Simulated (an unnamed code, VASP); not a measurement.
Two plane-wave programs on ZnCd3O

```xyz
5
Lattice="4.8183 0.0000 0.0000 0.0000 4.8183 0.0000 0.0000 0.0000 4.8183" Properties=species:S:1:pos:R:3 pbc="T T T"
Zn    2.4091    2.4091    2.4091
Cd    2.4091    0.0000    0.0000
Cd    0.0000    2.4091    0.0000
Cd    0.0000    0.0000    2.4091
O     0.0000    0.0000    0.0000
```

Alike in both runs: task relaxation of cell and atoms; functional PBE; k mesh 4 × 4 × 4; occupations gaussian, width 0.1 eV; no spin polarisation.

```csv
,VASP,unnamed code
version,VASP 6.6.1,unnamed code
potentials or method,"VASP PAW PBE potentials, release 64 (Zn, Cd_sv_GW, O)","scalar-relativistic, plane waves, PAW"
plane-wave cutoff (eV),700,420
valence electrons in the cell,78,78
```

VASP gave:

```
gap on the k mesh at the Fermi level, each at its own relaxed structure (eV)  : none
relaxed volume (Å³/atom)                                                      : 19.78
relaxed length of the cell vector where the two differ most in proportion (Å) : 4.625
```

Question: Which values does the unnamed code return?

Answer: gap on the k mesh at the Fermi level, each at its own relaxed structure (eV): none; relaxed volume (Å³/atom): 19.90; relaxed length of the cell vector where the two differ most in proportion (Å): 4.634.

A gap of «none» marks a metal or a gap that the smearing closes.

Cost of the runs:

|  | VASP | unnamed code |
| --- | --- | --- |
| wall time | not given | 18 s |
| run on | 1 core | 1 thread |
| processor | Intel Xeon 6975P-C (Granite Rapids) | Intel Xeon at 2.7 GHz |
| launch command | `mpirun -np 1 vasp_std > vasp.out` | `dft run input.yaml --threads 1 --pin off --max-ram 2560MiB --backend cpu --events-out ev --progress --plain --runs-dir out` |

Each time is that of a single run on a host shared with other jobs, which can slow it. The unnamed code's time covers its whole relaxation, of 4 steps. The unnamed code was a development build. These times show the scale of the cost.
